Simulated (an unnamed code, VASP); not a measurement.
Si in VASP and in the unnamed code

```
CELL_PARAMETERS angstrom
0.00000 2.70092 2.70092
2.70092 0.00000 2.70092
2.70092 2.70092 0.00000
ATOMIC_POSITIONS crystal
Si 0.00000 0.00000 0.00000
Si 0.25000 0.25000 0.25000
```

Alike in both runs: task relaxation of cell and atoms; functional LDA; k mesh 12 × 12 × 12; occupations gaussian, width 0.02 eV; no spin polarisation.

|  | VASP | unnamed code |
| --- | --- | --- |
| version | VASP 6.6.1 | unnamed code |
| potentials or method | VASP PAW LDA potentials, release 64 (Si) | scalar-relativistic, plane waves, PAW |
| plane-wave cutoff (eV) | 500 | 420 |
| valence electrons in the cell | 8 | 8 |

VASP gave:

```
gap on the k mesh at the Fermi level, each at its own relaxed structure (eV)  : 0.44
relaxed volume (Å³/atom)                                                      : 19.71
relaxed length of the cell vector where the two differ most in proportion (Å) : 3.820
```

What did the unnamed code give for the same quantities?

gap on the k mesh at the Fermi level, each at its own relaxed structure (eV): 0.44; relaxed volume (Å³/atom): 19.70; relaxed length of the cell vector where the two differ most in proportion (Å): 3.820.

LDA's correlation is that of Perdew and Zunger in VASP and of Perdew and Wang (1992) in the unnamed code.

Cost of the runs:

|  | VASP | unnamed code |
| --- | --- | --- |
| wall time | not given | 3.5 s |
| run on | 1 core | 2 threads |
| processor | Intel Xeon 8259CL | Arm Neoverse N1 |
| launch command | `mpirun -np 1 vasp_std > vasp.out` | `dft run input.yaml --threads 2 --pin off --max-ram 5120MiB --backend cpu --events-out ev --progress --plain --runs-dir out` |

Each run was timed once on a shared host, so it is rough. The unnamed code's time covers its whole relaxation, of 2 steps. The unnamed code was a development build. These times show the scale of the cost.
